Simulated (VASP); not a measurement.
Set up this calculation in VASP 6.6.1, as the native input.

* Task: electric field gradients
* Functional: PBE
* Potentials or basis: VASP PAW PBE potentials, release 64 (Pb_d)
* Cutoff: 520 eV
* k mesh: 13 × 13 × 13
* Occupations: fermi-dirac, width 0.05 eV
* Spin: no spin polarisation
* Dipole correction: no
* Further INCAR settings: ALGO = Normal; EDIFF = 1e-08; NBANDS = 13

The structure of Pb lies in POSCAR:

```
Pb
1.0
    0.0000000000      2.5204769711      2.5204769711
    2.5204769711      0.0000000000      2.5204769711
    2.5204769711      2.5204769711      0.0000000000
Pb
1
Direct
    0.0000000000      0.0000000000      0.0000000000
```

These files were run (other wordings do the same):

INCAR

```
  PREC = Accurate
  ENCUT = 520
  EDIFF = 1E-8
  ISMEAR = -1
  SIGMA = 0.05
  LREAL = F
  LASPH = T
  NELM = 60
  ALGO = Normal
  ISIF = 2
  LWAVE = F
  LCHARG = F
  GGA = PE
  LEFG = T
  NBANDS = 13
```

KPOINTS

```
Automatic mesh
0
Gamma
  13 13 13
```

Potentials or basis: VASP PAW PBE potentials, release 64 (Pb_d).

Launch:

```bash
$ cat potpaw_PBE.64/Pb_d/POTCAR > POTCAR
$ mpirun -np 1 vasp_std > vasp.out
```

Results of the run:

```json
{
 "Pressure": "-0.1 GPa",
 "Band gap on the k mesh": "zero (bands 7 and 8 overlap by 8.55 eV)",
 "Largest electric field gradient by atom": "under 0.05 V/Å² on every atom"
}
```

Caveat: spin-orbit coupling is left out, which moves the levels of the heavy elements.

Wall time 16 s on 1 thread of Intel(R) Xeon(R) 6975P-C (Granite Rapids), on a shared host, peak memory 0.17 GiB.
